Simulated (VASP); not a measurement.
# Al (Fm-3m) in VASP: single point with r2SCAN

Aim: the single point of Al with r2SCAN.

Program: VASP 6.6.1. These are calculated values, not measurements. Logs are shortened: lines on timing, memory, paths and dates and some standing lists are left out, and cuts for length are marked.

**1. The cell of the first run**

It takes space group Fm-3m (No. 225, cubic). Conventional cell: a = 3.991 Å, b = 3.991 Å, c = 3.991 Å, α = 90.00°, β = 90.00°, γ = 90.00°. Within 3.7 Å of Al (site symmetry m-3m) lie 12 Al at 2.82 Å.

**2. Single point, r2SCAN**

Input file POSCAR:

```
Al
1.0
    0.0000000000      1.9954661605      1.9954661605
    1.9954661605      0.0000000000      1.9954661605
    1.9954661605      1.9954661605      0.0000000000
Al
1
Direct
    0.0000000000      0.0000000000      0.0000000000
```

Input file INCAR.step1:

```
SYSTEM = Al
ALGO = Normal
EDIFF = 1E-5
ENCUT = 550
GGA = PE
GGA_COMPAT = .False.
ISMEAR = 0
LASPH = .True.
LCHARG = .False.
LREAL = .False.
LWAVE = .True.
NBANDS = 8
NELM = 120
PREC = Accurate
SIGMA = 0.1
```

Input file INCAR.step2:

```
SYSTEM = Al
ALGO = Normal
EDIFF = 1E-6
ENCUT = 550
GGA_COMPAT = .False.
ISIF = 2
ISMEAR = 0
ISTART = 1
LASPH = .True.
LCHARG = .True.
LELF = .True.
LMIXTAU = .True.
LREAL = .False.
LVHAR = .True.
LWAVE = .False.
METAGGA = R2SCAN
NBANDS = 8
NELM = 120
PREC = Accurate
SIGMA = 0.1
```

Input file KPOINTS:

```
k-points
0
Gamma
  18 18 18
  0 0 0
```

Potentials or basis: VASP PAW PBE potentials, release 64 (Al).

Run with:

```
> cat potpaw_PBE.64/Al/POTCAR > POTCAR
> cp INCAR.step1 INCAR
> mpirun -np 1 vasp_std > vasp.out
> cp INCAR.step2 INCAR
> mpirun -np 1 vasp_std > vasp.out
```

OUTCAR:

```text
SYSTEM = Al
   EDIFF = 1E-6
   ENCUT = 550
   ISIF = 2
   ISMEAR = 0
   ISTART = 1
   LASPH = .True.
   LREAL = .False.
   METAGGA = R2SCAN
   NELM = 120
   PREC = Accurate

 ion  position               nearest neighbor table
   1  0.000  0.000  0.000-

  LATTYP: Found a face centered cubic cell.
 ALAT       =     3.9909323210

  Lattice vectors:

 A1 = (   0.0000000000,   1.9954661605,   1.9954661605)
 A2 = (   1.9954661605,   0.0000000000,   1.9954661605)
 A3 = (   1.9954661605,   1.9954661605,   0.0000000000)

Analysis of symmetry for initial positions (statically):
=====================================================================
 Subroutine PRICEL returns:
 Original cell was already a primitive cell.

 Routine SETGRP: Setting up the symmetry group for a
 face centered cubic supercell.

 Subroutine GETGRP returns: Found 48 space group operations
 (whereof 48 operations were pure point group operations)
 out of a pool of 48 trial point group operations.

The static configuration has the point symmetry O_h .

Analysis of symmetry for dynamics (positions and initial velocities):
=====================================================================
 Subroutine PRICEL returns:
 Original cell was already a primitive cell.

 Routine SETGRP: Setting up the symmetry group for a
 face centered cubic supercell.

 Subroutine GETGRP returns: Found 48 space group operations
 (whereof 48 operations were pure point group operations)
 out of a pool of 48 trial point group operations.

The dynamic configuration has the point symmetry O_h .

 Subroutine INISYM returns: Found 48 space group operations
 (whereof 48 operations are pure point group operations),
 and found     1 'primitive' translations

----------------------------------------------------------------------------------------

                                     Primitive cell

  volume of cell :      15.8914

  direct lattice vectors                    reciprocal lattice vectors
     0.000000000  1.995466160  1.995466160    -0.250568018  0.250568018  0.250568018
     1.995466160  0.000000000  1.995466160     0.250568018 -0.250568018  0.250568018
     1.995466160  1.995466160  0.000000000     0.250568018  0.250568018 -0.250568018

  length of vectors
     2.822015307  2.822015307  2.822015307     0.433996537  0.433996537  0.433996537

  position of ions in fractional coordinates (direct lattice)
     0.000000000  0.000000000  0.000000000

  ion indices of the primitive-cell ions
   primitive index   ion index
                 1           1

----------------------------------------------------------------------------------------

 KPOINTS: k-points

Automatic generation of k-mesh.
 Grid dimensions read from file:
 generate k-points for:   18   18   18

 Generating k-lattice:

  Cartesian coordinates                     Fractional coordinates (reciprocal lattice)
    -0.013920445  0.013920445  0.013920445     0.055555556  0.000000000  0.000000000
     0.013920445 -0.013920445  0.013920445     0.000000000  0.055555556  0.000000000
     0.013920445  0.013920445 -0.013920445     0.000000000  0.000000000  0.055555556

  Length of vectors
     0.024110919  0.024110919  0.024110919

  Shift w.r.t. Gamma in fractional coordinates (k-lattice)
     0.000000000  0.000000000  0.000000000

 Subroutine IBZKPT returns following result:
 ===========================================

 Found    195 irreducible k-points:

 Following reciprocal coordinates:
            Coordinates               Weight
  0.000000  0.000000  0.000000      1.000000
  0.055556  0.000000  0.000000      8.000000
  0.111111  0.000000  0.000000      8.000000
  0.166667  0.000000  0.000000      8.000000
  0.222222  0.000000  0.000000      8.000000
  0.277778  0.000000  0.000000      8.000000
[... 16 lines left out ...]
 -0.277778  0.055556  0.000000     24.000000
 -0.222222  0.055556  0.000000     24.000000
 [... further k-points ...]
   k-points           NKPTS =    195   k-points in BZ     NKDIM =    195   number of bands    NBANDS=      8
   number of dos      NEDOS =    301   number of ions     NIONS =      1
   total plane-waves  NPLWV =  13824
   dimension x,y,z NGX =    24 NGY =   24 NGZ =   24
   dimension x,y,z NGXF=    48 NGYF=   48 NGZF=   48
   ions per type =               1
   NGX,Y,Z   is equivalent  to a cutoff of  14.14, 14.14, 14.14 a.u.
   NGXF,Y,Z  is equivalent  to a cutoff of  28.28, 28.28, 28.28 a.u.
 SYSTEM =  Al
   PREC   = accura    normal or accurate (medium, high low for compatibility)
   ISTART =      1    job   : 0-new  1-cont  2-samecut
   ICHARG =      0    charge: 1-file 2-atom 10-const
   ISPIN  =      1    spin polarized calculation?
   LNONCOLLINEAR =      F non collinear calculations
   LSORBIT =      F    spin-orbit coupling
   LASPH  =      T    aspherical Exc in radial PAW
   ENCUT  =  550.0 eV  40.42 Ry    6.36 a.u.   5.40  5.40  5.40*2*pi/ulx,y,z
   NELM   =    120;   NELMIN=  2; NELMDL=  0     # of ELM steps
   EDIFF  = 0.1E-05   stopping-criterion for ELM
   LREAL  =      F    real-space projection
   EDIFFG = 0.1E-04   stopping-criterion for IOM
   NSW    =      0    number of steps for IOM
   IBRION =     -1    ionic relax: 0-MD 1-quasi-New 2-CG
   NFREE  =      0    steps in history (QN), initial steepest desc. (CG)
   ISIF   =      2    stress and relaxation
   ISYM   =      2    0-nonsym 1-usesym 2-fastsym
   POTIM  = 0.5000    time-step for ionic-motion
   TEBEG  =    0.0;   TEEND  =   0.0 temperature during run
   PSTRESS=    0.0 pullay stress
   NELECT =       3.0000    total number of electrons
   NUPDOWN=      -1.0000    fix difference up-down
   EMIN   =  10.00;   EMAX   =-10.00  energy-range for DOS
   EFERMI =   0.00;   METHOD = LEGACY
   ISMEAR =     0;   SIGMA  =   0.10  broadening in eV -4-tet -1-fermi 0-gaus
   EFERMI_NEDOS =   21; number of points for ismear=-14 and -15
   IALGO  =     38    algorithm
   IMIX   =      4    mixing-type and parameters
     AMIX     =   0.40;   BMIX     =  1.00
     AMIX_MAG =   1.60;   BMIX_MAG =  1.00
  volume/ion in A,a.u.               =      15.89       107.24
  Fermi-wavevector in a.u.,A,eV,Ry     =   0.939134  1.774706 11.999966  0.881973
  Thomas-Fermi vector in A             =   2.066416
   LORBIT       =      0    0 simple, 1 ext, 2 COOP (PROOUT), +10 PAW based schemes
   METAGGA = R2SCAN    functional components
   LHFCALC =     F    Hartree Fock is set to
   AEXX    =    0.0000 exact exchange contribution
   IVDW    =     0    specifies the selected vdW correction
   LEPSILON=     F    determine dielectric tensor
   LRPA    =     F    only Hartree local field effects (RPA)
 non-spin polarized calculation
 Gauss-broadening in eV      SIGMA  =   0.10
  energy-cutoff  :      550.00
  volume of cell :       15.89
 maximum number of plane-waves:       483
 NGX is ok and might be reduce to    24

 number of electron       3.0000000 magnetization

 Free energy of the ion-electron system (eV)
  ---------------------------------------------------
  ext. energy  EPLUGINS =         0.00000000
  ---------------------------------------------------
  free energy    TOTEN  =        -6.73695807 eV

  energy without entropy =       -6.73442087  energy(sigma->0) =       -6.73568947

 E-fermi :   8.4171     XC(G=0): -11.0462

 val. band max:        8.4042485108   @ k =  -0.3333   0.4444   0.1111
 cond. band min:       8.4540298515   @ k =  -0.3333   0.3889   0.0556
 fundamental gap:      0.0497813407
 Fermi energy:         8.4170788230

 k-point     1 :       0.0000    0.0000    0.0000
  band No.  band energies     occupation
      1      -3.6931      2.00000
      2      21.9499      0.00000
      3      21.9499      0.00000
      4      21.9499      0.00000
      5      24.1595      0.00000
      6      24.1596      0.00000
      7      24.1596      0.00000
      8      26.0504      0.00000

 k-point     2 :       0.0556    0.0000    0.0000
  band No.  band energies     occupation
      1      -3.6018      2.00000
      2      20.4194      0.00000
      3      21.6943      0.00000
      4      21.6944      0.00000
      5      24.5614      0.00000
      6      24.5614      0.00000
      7      24.6117      0.00000
      8      27.0620      0.00000

 k-point     3 :       0.1111    0.0000    0.0000
  band No.  band energies     occupation
      1      -3.3280      2.00000
      2      18.0369      0.00000
      3      21.2159      0.00000
      4      21.2159      0.00000
      5      24.5841      0.00000
      6      25.4577      0.00000
      7      25.4577      0.00000
      8      27.7845      0.00000

 k-point     4 :       0.1667    0.0000    0.0000
  band No.  band energies     occupation
      1      -2.8728      2.00000
      2      15.6194      0.00000
      3      20.7715      0.00000
      4      20.7715      0.00000
      5      24.3698      0.00000
      6      26.0885      0.00000
      7      26.0885      0.00000
      8      27.0741      0.00000

 k-point     5 :       0.2222    0.0000    0.0000
  band No.  band energies     occupation
      1      -2.2381      2.00000
      2      13.2798      0.00000
      3      20.4365      0.00000
      4      20.4365      0.00000
      5      24.1611      0.00000
      6      25.0903      0.00000
      7      25.0903      0.00000
      8      28.2289      0.00000
[... 177 lines left out ...]
 k-point    22 :      -0.3333    0.0556    0.0000
  band No.  band energies     occupation
      1       0.0047      2.00000
      2       8.3665      1.52556
      3      18.3636      0.00000
      4      21.3635      0.00000
      5      21.6810      0.00000
      6      23.1216      0.00000
      7      24.7883      0.00000
      8      27.9125      0.00000

 k-point    23 :      -0.2778    0.0556    0.0000
  band No.  band energies     occupation
      1      -1.0373      2.00000
      2      10.4086      0.00000
      3      18.3856      0.00000
      4      21.4964      0.00000
      5      22.4945      0.00000
      6      24.0400      0.00000
      7      24.7605      0.00000
      8      28.7708      0.00000

 k-point    24 :      -0.2222    0.0556    0.0000
  band No.  band energies     occupation
      1      -1.9069      2.00000
      2      12.5835      0.00000
      3      18.5614      0.00000
      4      21.6377      0.00000
      5      23.5735      0.00000
      6      24.7072      0.00000
      7      25.2314      0.00000
      8      27.5780      0.00000

 [... further k-points ...]

------------------------ aborting loop because EDIFF is reached ----------------------------------------

  FORCE on cell =-STRESS in cart. coord.  units (eV):
  Direction    XX          YY          ZZ          XY          YZ          ZX
  --------------------------------------------------------------------------------------
  -------------------------------------------------------------------------------------
  Total       -0.0244914     -0.0244914     -0.0244914     -0.0000000     -0.0000000     -0.0000000
  in kB       -2.4692295     -2.4692295     -2.4692295     -0.0000000     -0.0000000     -0.0000000
  external PRESSURE =      -2.4692295 kB  Pullay stress =       0.0000000 kB

 VOLUME and BASIS-vectors are now :
 -----------------------------------------------------------------------------
  energy-cutoff  :      550.00
  volume of cell :       15.89
      direct lattice vectors                 reciprocal lattice vectors
     0.000000000  1.995466160  1.995466160    -0.250568018  0.250568018  0.250568018
     1.995466160  0.000000000  1.995466160     0.250568018 -0.250568018  0.250568018
     1.995466160  1.995466160  0.000000000     0.250568018  0.250568018 -0.250568018

 POSITION                                       TOTAL-FORCE (eV/Angst)
 -----------------------------------------------------------------------------------
      0.00000      0.00000      0.00000         0.000000     -0.000000      0.000000
 -----------------------------------------------------------------------------------
    total drift:                                0.000000      0.000000     -0.000000

  FREE ENERGIE OF THE ION-ELECTRON SYSTEM (eV)
  ---------------------------------------------------
  free  energy   TOTEN  =        -6.7369580708 eV

  energy  without entropy=       -6.7344208749  energy(sigma->0) =       -6.73568947
```

Wall time 92 s (1 thread of Intel Xeon 8481C, shared host); peak memory 0.15 GiB.

What came out:

```
Free energy            : -6.7370 eV
Pressure               : -0.2 GPa
Band gap on the k mesh : zero (an odd number of electrons rules out a gap without spin polarisation)
```

Caveat: the PAW data sets were made with another functional, which shifts forces and pressure a little.

The gap in the log of VASP goes by the Fermi energy; the results here count the filled bands.